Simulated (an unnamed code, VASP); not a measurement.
InAs in VASP and in the unnamed code

File POSCAR:

```
InAs
1.0
    0.0000000000      2.9563908761      2.9563908761
    2.9563908761      0.0000000000      2.9563908761
    2.9563908761      2.9563908761      0.0000000000
In As
1 1
Direct
    0.0000000000      0.0000000000      0.0000000000
    0.7500000000      0.7500000000      0.7500000000
```

File INCAR.step1:

```
ALGO     = Normal         # electronic algorithm
EDIFF    = 1E-5           # SCF threshold, eV
ENCUT    = 440            # plane-wave cutoff, eV
GGA      = PE             # functional
GGA_COMPAT= False        
ISIF     = 2              # what is computed and relaxed
ISMEAR   = -1             # smearing method
LASPH    = True           # aspherical terms in the spheres
LCHARG   = False          # write CHGCAR
LREAL    = False          # projectors in reciprocal space
LWAVE    = True           # write WAVECAR
NBANDS   = 21             # bands
NELM     = 120            # most SCF steps
PREC     = Accurate       # precision mode
SIGMA    = 0.05           # smearing width, eV
```

The input INCAR.step2:

```
AEXX     = 0.5            # exact-exchange fraction
ALGO     = Normal         # electronic algorithm
EDIFF    = 1E-6           # SCF threshold, eV
ENCUT    = 440            # plane-wave cutoff, eV
GGA_COMPAT= False        
ISIF     = 2              # what is computed and relaxed
ISMEAR   = -1             # smearing method
ISTART   = 1            
LASPH    = True           # aspherical terms in the spheres
LCHARG   = False          # write CHGCAR
LHFCALC  = True           # exact exchange
LMIXTAU  = True         
LREAL    = False          # projectors in reciprocal space
LWAVE    = False          # write WAVECAR
METAGGA  = R2SCAN         # meta-GGA
NBANDS   = 21             # bands
NELM     = 120            # most SCF steps
PREC     = Accurate       # precision mode
PRECFOCK = Normal       
SIGMA    = 0.05           # smearing width, eV
```

File KPOINTS:

```
k-points
0
Gamma
  4 4 4
```

File input.yaml:

```yaml
crystal:
  lattice:
    - [0.0, 2.9563908761, 2.9563908761]
    - [2.9563908761, 0.0, 2.9563908761]
    - [2.9563908761, 2.9563908761, 0.0]
  atoms:
    - { symbol: In, position: [0.0, 0.0, 0.0] }
    - { symbol: As, position: [0.75, 0.75, 0.75] }
hamiltonian:
  xc: r2scan50
  pseudopotentials: { kind: paw }
kpoints:
  mp_grid: { grid: [4, 4, 4] }
scf:
  occupations: { method: fermi_dirac, width: 0.05 }
output:
  forces: true
  stress: true
  eigenvalues: true
  write_density: true
  write_potential: true
  elf: true
  volumetric_format: npy
```

Alike in both runs: task single point; functional r2SCAN50; k mesh 4 × 4 × 4; occupations fermi-dirac, width 0.05 eV; no spin polarisation.

|  | VASP | unnamed code |
| --- | --- | --- |
| version | VASP 6.6.1 | unnamed code |
| potentials or method | VASP PAW PBE potentials, release 64 (In_d, As_d) | unnamed-code PAW |
| plane-wave cutoff (eV) | 440 | 500 |
| valence electrons in the cell | 28 | 28 |

```csv
,VASP,unnamed code,unnamed code less VASP
gap on the k mesh at the Fermi level (eV),3.32,3.23,-0.086
least direct gap on the mesh (eV),3.32,3.23,-0.086
```

VASP's potentials were made for PBE, not for r2SCAN50.

The k mesh is coarse, so the values compare programs but aren't converged.

Cost of the runs:

|  | VASP | unnamed code |
| --- | --- | --- |
| wall time | not given | 15 s |
| run on | 1 core | 2 threads |
| processor | Intel Xeon 6975P-C (Granite Rapids) | Arm Neoverse V2 |
| launch command | `mpirun -np 1 vasp_std > vasp.out` | `dft run input.yaml --threads 2 --pin off --max-ram 5632MiB --backend cpu --events-out ev --progress --plain --runs-dir out` |

Each run was timed once on a host shared with other jobs, which can slow it. A run may also have computed things that aren't shown. The unnamed code was a development build.
